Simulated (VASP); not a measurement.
# B15P16 (a cell with a defect) in VASP: electric field gradients with HSE06

Aim: the electric field gradients of B15P16 (a cell with a defect) with HSE06.

Everything below comes from runs of VASP 6.6.1. Logs are shortened: lines on timing, memory, paths and dates and some standing lists are left out, and cuts for length are marked.

## 1. The cell of the first run

The cell holds a defect, 31 atoms: a = 7.878 Å, b = 7.878 Å, c = 7.878 Å, α = 109.47°, β = 109.47°, γ = 109.47°.

## 2. Electric field gradients, HSE06, collinear spin

Contents of POSCAR:

```
B15P16
1.0
   -4.5480984036      4.5480984036     -4.5480984036
    4.5480984036      4.5480984036      4.5480984036
    4.5480984036     -4.5480984036     -4.5480984036
B P
15 16
Direct
   -0.0005789305     -0.0006689082     -0.0001136215
   -0.0008828303      0.2488617359      0.7495118604
    0.0000809992      0.5000902097      0.5011990820
    0.0002544146      0.7506880224      0.2504702350
    0.2501400121      0.0000455571      0.7505164473
    0.2502516822      0.2499962433      0.5012270691
    0.2500705659      0.7506284979      0.0002135496
    0.5000774089      0.0006881682      0.5004206779
    0.5007871762      0.2498335566      0.2505679599
    0.5008812637      0.5000166733      0.0004198518
    0.5003528740      0.7501451394      0.7513093055
    0.7501913380     -0.0000263394      0.2505843641
    0.7493914204      0.2491611910     -0.0002410877
    0.7503437301      0.5001194111      0.7506201233
    0.7509198913      0.7499492103      0.5005088940
    0.0008004027      0.0003572633      0.7509676273
    0.0001826293      0.2499571172      0.4999654674
   -0.0083363423      0.4999592996      0.2504394877
    0.0001561694      0.7492638538      0.0003878289
    0.2501578421     -0.0006791895      0.5005419584
    0.2501311767      0.2419061065      0.2505095649
    0.2498558748      0.4996859386     -0.0088755978
    0.2501753292      0.7502368002      0.7497393253
    0.4999711407     -0.0007022399      0.2503716830
    0.4996371051      0.2499195556      0.0004796364
    0.5004714099      0.5000460252      0.7499065716
    0.5088328187      0.7587849614      0.5091364515
    0.7509175548      0.0006449705      0.0015309028
    0.7505308856      0.2503477854      0.7508809487
    0.7495237726      0.4999780726      0.5005483685
    0.7494488763      0.7500691097      0.2504463744
```

Contents of INCAR.step1:

```
SYSTEM = B15P16
ALGO = Normal ; EDIFF = 1E-5
ENCUT = 420 ; GGA = PE
GGA_COMPAT = .FALSE. ; ISIF = 2
ISMEAR = -1 ; ISPIN = 2
LASPH = .TRUE. ; LCHARG = .FALSE.
LORBIT = 11 ; LREAL = .FALSE.
LWAVE = .TRUE. ; MAGMOM = 0.01 0.01 0.01 0.01 0.04 0.01 0.01 0.01 0.01 0.01 0.01 0.04 0.01 0.04 0.01 0.02 0.02 0.21 0.02 0.02 0.21 0.22 0.02 0.02 0.02 0.02 0.21 0.02 0.02 0.02 0.02
NBANDS = 88 ; NELM = 200
NUPDOWN = 3.0 ; PREC = Accurate
SIGMA = 0.01
```

Contents of INCAR.step2:

```
SYSTEM = B15P16
ALGO = Normal ; EDIFF = 1E-8
ENCUT = 420 ; GGA = PE
GGA_COMPAT = .FALSE. ; HFSCREEN = 0.2079
ISIF = 2 ; ISMEAR = -1
ISPIN = 2 ; ISTART = 1
LASPH = .TRUE. ; LCHARG = .FALSE.
LEFG = .TRUE. ; LHFCALC = .TRUE.
LORBIT = 11 ; LREAL = .FALSE.
LWAVE = .FALSE. ; MAGMOM = 0.01 0.01 0.01 0.01 0.04 0.01 0.01 0.01 0.01 0.01 0.01 0.04 0.01 0.04 0.01 0.02 0.02 0.21 0.02 0.02 0.21 0.22 0.02 0.02 0.02 0.02 0.21 0.02 0.02 0.02 0.02
NBANDS = 88 ; NELM = 200
NUPDOWN = 3.0 ; PREC = Accurate
PRECFOCK = Fast ; SIGMA = 0.01
```

Contents of KPOINTS:

```
Automatic mesh
0
Gamma
  1 1 1
  0.25 0.25 0.25
```

Potentials or basis: VASP PAW PBE potentials, release 64 (B, P).

On the command line:

```
$ cat potpaw_PBE.64/B/POTCAR potpaw_PBE.64/P/POTCAR > POTCAR
$ cp INCAR.step1 INCAR
$ mpirun -np 1 vasp_std > vasp.out
$ cp INCAR.step2 INCAR
$ mpirun -np 1 vasp_std > vasp.out
```

OUTCAR:

```text
SYSTEM = B15P16
   EDIFF = 1E-8
   ENCUT = 420
   GGA = PE
   HFSCREEN = 0.2079
   ISIF = 2
   ISMEAR = -1
   ISPIN = 2
   ISTART = 1
   LASPH = .TRUE.
   LHFCALC = .TRUE.
   LORBIT = 11
   LREAL = .FALSE.
   NELM = 200
   NUPDOWN = 3.0
   PREC = Accurate
   PRECFOCK = Fast

 ion  position               nearest neighbor table
   1  0.999  0.999  1.000-  21 1.95  28 1.97  16 1.97  19 1.97
   2  0.999  0.249  0.750-  22 1.95  29 1.97  16 1.97  17 1.97
   3  0.000  0.500  0.501-  18 1.95  23 1.97  17 1.97  30 1.97
   4  0.000  0.751  0.250-  18 1.95  20 1.97  19 1.97  31 1.97
   5  0.250  0.000  0.751-  23 1.97  16 1.97  20 1.97  25 1.97
   6  0.250  0.250  0.501-  21 1.95  17 1.97  26 1.97  20 1.97
[... 9 lines left out ...]
  16  0.001  0.000  0.751-   2 1.97   5 1.97   1 1.97  15 1.97
  17  0.000  0.250  0.500-   6 1.97   3 1.97  12 1.97   2 1.97
  18  0.992  0.500  0.250-   4 1.95   3 1.95  13 1.95
  19  0.000  0.749  0.000-   7 1.97  14 1.97   4 1.97   1 1.97
  20  0.250  0.999  0.501-   8 1.97   4 1.97   5 1.97   6 1.97
  21  0.250  0.242  0.251-   1 1.95   6 1.95   9 1.95
  22  0.250  0.500  0.991-   2 1.95  10 1.95   7 1.95
  23  0.250  0.750  0.750-   5 1.97   3 1.97  11 1.97   7 1.97
  24  0.500  0.999  0.250-   8 1.97   7 1.97  12 1.97   9 1.97
  25  0.500  0.250  0.000-  10 1.97   9 1.97   5 1.97  13 1.97
  26  0.500  0.500  0.750-  14 1.97   6 1.97  11 1.97  10 1.97
  27  0.509  0.759  0.509-   8 1.95  11 1.95  15 1.95
  28  0.751  0.001  0.002-   1 1.97  12 1.97  13 1.97  11 1.97
  29  0.751  0.250  0.751-   2 1.97  13 1.97  14 1.97   8 1.97
  30  0.750  0.500  0.501-  15 1.97   9 1.97  14 1.97   3 1.97
  31  0.749  0.750  0.250-  10 1.97  12 1.97  15 1.97   4 1.97

  LATTYP: Found a body centered cubic cell.
 ALAT       =     9.0961968072

  Lattice vectors:

 A1 = (  -4.5480984036,   4.5480984036,  -4.5480984036)
 A2 = (   4.5480984036,   4.5480984036,   4.5480984036)
 A3 = (   4.5480984036,  -4.5480984036,  -4.5480984036)

Analysis of symmetry for initial positions (statically):
=====================================================================
 Subroutine PRICEL returns:
 Original cell was already a primitive cell.

 Routine SETGRP: Setting up the symmetry group for a
 body centered cubic supercell.

 Subroutine GETGRP returns: Found  1 space group operations
 (whereof  1 operations were pure point group operations)
 out of a pool of 48 trial point group operations.

The static configuration has the point symmetry C_1 .

Analysis of symmetry for dynamics (positions and initial velocities):
=====================================================================
 Subroutine PRICEL returns:
 Original cell was already a primitive cell.

 Routine SETGRP: Setting up the symmetry group for a
 body centered cubic supercell.

 Subroutine GETGRP returns: Found  1 space group operations
 (whereof  1 operations were pure point group operations)
 out of a pool of 48 trial point group operations.

The dynamic configuration has the point symmetry C_1 .

Analysis of structural, dynamic, and magnetic symmetry:
=====================================================================
 Subroutine PRICEL returns:
 Original cell was already a primitive cell.

 Routine SETGRP: Setting up the symmetry group for a
 body centered cubic supercell.

 Subroutine GETGRP returns: Found  1 space group operations
 (whereof  1 operations were pure point group operations)
 out of a pool of 48 trial point group operations.

The overall configuration has the point symmetry C_1 .

 Subroutine INISYM returns: Found  1 space group operations
 (whereof  1 operations are pure point group operations),
 and found     1 'primitive' translations

----------------------------------------------------------------------------------------

                                     Primitive cell

  volume of cell :     376.3133
[... 172 lines left out ...]
  ---------------------------------------------------
  ext. energy  EPLUGINS =         0.00000000
  ---------------------------------------------------
  free energy    TOTEN  =      -224.19968406 eV

  energy without entropy =     -224.19968406  energy(sigma->0) =     -224.19968406

 E-fermi :   5.7575     XC(G=0):  -8.9005

 val. band max:        6.6193681168   @ k =   0.2500   0.2500   0.2500
 cond. band min:       8.1680312770   @ k =   0.2500   0.2500   0.2500
 fundamental gap:      1.5486631602
 Fermi energy:         6.9043096980

 spin component 1

 k-point     1 :       0.2500    0.2500    0.2500
  band No.  band energies     occupation
      1      -9.1860      1.00000
      2      -9.1842      1.00000
      3      -9.1834      1.00000
      4      -8.7785      1.00000
      5      -6.3392      1.00000
      6      -6.3382      1.00000
[... 66 lines left out ...]
     73      10.4391      0.00000
     74      10.4407      0.00000
 Fermi energy:         5.7574958546

 spin component 2

 k-point     1 :       0.2500    0.2500    0.2500
  band No.  band energies     occupation
      1      -9.0812      1.00000
      2      -9.0798      1.00000
      3      -9.0789      1.00000
      4      -8.5696      1.00000
      5      -6.2484      1.00000
      6      -6.2478      1.00000
[... 66 lines left out ...]
     73      10.5539      0.00000
     74      10.5561      0.00000
 [bands above 74 left out]

------------------------ aborting loop because EDIFF is reached ----------------------------------------

  FORCE on cell =-STRESS in cart. coord.  units (eV):
  Direction    XX          YY          ZZ          XY          YZ          ZX
  --------------------------------------------------------------------------------------
  -------------------------------------------------------------------------------------
  Total       -5.7553152     -5.7592520     -5.7518864     -0.0296802      0.0047903     -0.0288477
  in kB      -24.5036142    -24.5203752    -24.4890157     -0.1263652      0.0203952     -0.1228207
  external PRESSURE =     -24.5043350 kB  Pullay stress =       0.0000000 kB

 VOLUME and BASIS-vectors are now :
 -----------------------------------------------------------------------------
  energy-cutoff  :      420.00
  volume of cell :      376.31
      direct lattice vectors                 reciprocal lattice vectors
    -4.548098404  4.548098404 -4.548098404     0.000000000  0.109936056 -0.109936056
     4.548098404  4.548098404  4.548098404     0.109936056  0.109936056  0.000000000
     4.548098404 -4.548098404 -4.548098404     0.109936056  0.000000000 -0.109936056

 POSITION                                       TOTAL-FORCE (eV/Angst)
 -----------------------------------------------------------------------------------
      4.54717      4.54294     -4.54799        -0.017465      0.007319      0.007749
     -0.00338      2.26708     -6.82109        -0.003095     -0.002562      0.001954
      4.55359     -0.00467     -0.00541        -0.012795     -0.003017     -0.027259
      4.55221      2.27620      2.27388         0.008041      0.002818      0.014299
      2.27597     -2.27555     -4.55088        -0.006931      0.015051     -0.003597
      2.27847     -0.00445     -2.28079         0.018120      0.000745      0.001214
[... 23 lines left out ...]
      1.14158      3.40631     -3.41150        -0.005715     -0.005218     -0.018055
      1.14188      5.68090     -1.13623        -0.013044      0.017016     -0.023281
 -----------------------------------------------------------------------------------
    total drift:                                0.000031     -0.000058     -0.000058

  FREE ENERGIE OF THE ION-ELECTRON SYSTEM (eV)
  ---------------------------------------------------
  free  energy   TOTEN  =      -224.1996840590 eV

  energy  without entropy=     -224.1996840590  energy(sigma->0) =     -224.19968406

 Electric field gradients (V/A^2)
---------------------------------------------------------------------
 ion       V_xx      V_yy      V_zz      V_xy      V_xz      V_yz
---------------------------------------------------------------------
   1       0.636     0.643    -1.279     1.459     0.452     0.529
   2       0.637    -1.272     0.635    -0.456    -1.477     0.448
   3       0.642     0.630    -1.272    -1.403     0.485    -0.431
   4       0.637    -1.279     0.642    -0.509     1.495    -0.506
   5      -1.333     0.667     0.667    -0.009    -0.039     0.002
   6      -1.276     0.635     0.642     0.472     0.486     1.428
[... 23 lines left out ...]
  30       3.111     3.106    -6.217    -6.432     2.436    -2.445
  31       3.112    -6.214     3.102    -2.700     6.480    -2.660
---------------------------------------------------------------------

 Electric field gradients after diagonalization (V/A^2)
 (convention: |V_zz| > |V_xx| > |V_yy|)
----------------------------------------------------------------------
 ion       V_xx      V_yy      V_zz     asymmetry (V_yy - V_xx)/ V_zz
----------------------------------------------------------------------
   1      -1.420    -0.815     2.235       0.271
   2      -1.389    -0.841     2.230       0.246
   3      -1.396    -0.765     2.161       0.292
   4      -1.424    -0.856     2.280       0.249
   5       0.670     0.665    -1.334       0.004
   6      -1.408    -0.790     2.198       0.281
[... 23 lines left out ...]
  30      -6.940    -3.323    10.263       0.352
  31      -7.076    -3.373    10.449       0.354
----------------------------------------------------------------------

           NMR quadrupolar parameters

 Cq : quadrupolar parameter    Cq=e*Q*V_zz/h
 eta: asymmetry parameters     (V_yy - V_xx)/ V_zz
 Q  : nuclear electric quadrupole moment in mb (millibarn)
----------------------------------------------------------------------
 ion       Cq(MHz)       eta       Q (mb)
----------------------------------------------------------------------
   1       0.005       0.271       1.000
   2       0.005       0.246       1.000
   3       0.005       0.292       1.000
   4       0.006       0.249       1.000
   5      -0.003       0.004       1.000
   6       0.005       0.281       1.000
[... 23 lines left out ...]
  30       0.025       0.352       1.000
  31       0.025       0.354       1.000
----------------------------------------------------------------------

 total charge

# of ion       s       p       d       tot
------------------------------------------
    1        0.660   1.273   0.000   1.933
    2        0.660   1.275   0.000   1.936
    3        0.660   1.274   0.000   1.934
    4        0.660   1.274   0.000   1.934
    5        0.661   1.279   0.000   1.940
    6        0.660   1.273   0.000   1.933
[... 23 lines left out ...]
   30        0.987   1.589   0.000   2.576
   31        0.987   1.589   0.000   2.576
--------------------------------------------------
tot         25.802  44.317   0.000  70.119

 magnetization (x)

# of ion       s       p       d       tot
------------------------------------------
    1       -0.001   0.012   0.000   0.011
    2       -0.001   0.012   0.000   0.011
    3       -0.001   0.012   0.000   0.011
    4       -0.001   0.012   0.000   0.011
    5        0.005   0.034   0.000   0.039
    6       -0.001   0.012   0.000   0.011
[... 23 lines left out ...]
   30        0.003   0.025   0.000   0.028
   31        0.003   0.025   0.000   0.028
--------------------------------------------------
tot          0.164   1.553   0.000   1.716
```

Run time: 17 min. Hardware: 1 thread of Oxide Virtual Turin-like, shared host; peak memory 0.62 GiB.

Results:

```
Free energy                                           : -224.1997 eV
Pressure                                              : -2.5 GPa
Largest force                                         : 0.150 eV/Å
Net moment                                            : 3.00 μB per cell
Site moments                                          : B +0.01, +0.04 (each value once); P +0.03, +0.28 (each value once) μB
Largest electric field gradient by atom               : B +2.2, +2.3, -1.3, +2.1 (each value once); P +10.1, +10.2, +22.8, +10.3, +22.6, +23.1, +23.0, +10.4 (each value once) V/Å²
Valence electrons inside the program's atomic spheres : B 1.93, 1.94 (each value once); P 2.58, 2.54 (each value once)
```

Forces in eV/Å, atoms in the order of the input:
```
B   -0.017  0.007  0.008
B   -0.003 -0.003  0.002
B   -0.013 -0.003 -0.027
B    0.008  0.003  0.014
B   -0.007  0.015 -0.004
B    0.018  0.001  0.001
B    0.016  0.001  0.002
B    0.000 -0.001  0.022
B    0.003  0.038  0.020
B   -0.015 -0.003 -0.018
B    0.004 -0.022  0.002
B    0.019 -0.005  0.006
B   -0.019  0.004 -0.004
B   -0.021 -0.012  0.003
B   -0.017  0.001  0.014
P    0.017 -0.008  0.002
P   -0.003 -0.009  0.017
P    0.074 -0.078  0.073
P    0.020  0.009  0.014
P    0.023  0.008  0.014
P   -0.087 -0.085 -0.088
P   -0.050  0.075  0.048
P    0.003 -0.017 -0.023
P   -0.014  0.022 -0.022
P    0.005 -0.011  0.011
P    0.013 -0.014  0.003
P    0.060  0.059 -0.092
P   -0.020 -0.003  0.037
P    0.023  0.018  0.004
P   -0.006 -0.005 -0.018
P   -0.013  0.017 -0.023
```

Electric field gradients, principal values (V/Å²):
```
atom    least   middle  greatest (by size)
 1 B   -0.815   -1.420               2.235
 2 B   -0.841   -1.389               2.230
 3 B   -0.765   -1.396               2.161
 4 B   -0.856   -1.424               2.280
 5 B    0.665    0.670              -1.334
 6 B   -0.790   -1.408               2.198
 7 B   -0.814   -1.390               2.205
 8 B   -0.808   -1.404               2.211
 9 B   -0.750   -1.395               2.145
10 B   -0.806   -1.398               2.204
11 B   -0.779   -1.405               2.183
12 B    0.638    0.702              -1.340
13 B   -0.793   -1.395               2.188
14 B    0.651    0.690              -1.340
15 B   -0.812   -1.391               2.203
16 P   -3.108   -6.980              10.088
17 P   -3.272   -6.977              10.248
18 P  -11.370  -11.457              22.828
19 P   -3.334   -7.009              10.343
20 P   -3.368   -6.965              10.333
21 P  -11.275  -11.341              22.617
22 P  -11.396  -11.716              23.112
23 P   -3.242   -7.061              10.303
24 P   -3.314   -6.852              10.166
25 P   -3.184   -6.903              10.087
26 P   -3.203   -7.043              10.246
27 P  -11.358  -11.620              22.977
28 P   -3.239   -7.077              10.316
29 P   -3.290   -6.912              10.203
30 P   -3.323   -6.940              10.263
31 P   -3.373   -7.076              10.449
```

Caveat: the k points lie up to 0.98 Å⁻¹ apart, too coarse for converged energies, forces and pressures; the moment is held away from its start; without QUAD_EFG the Cq values of the log hold for a quadrupole moment of 1 mb, not for the nuclei; the PAW data sets were made with another functional, which shifts forces and pressure a little; the total moment is fixed, so each spin has its own Fermi level and the state may be an excited one.
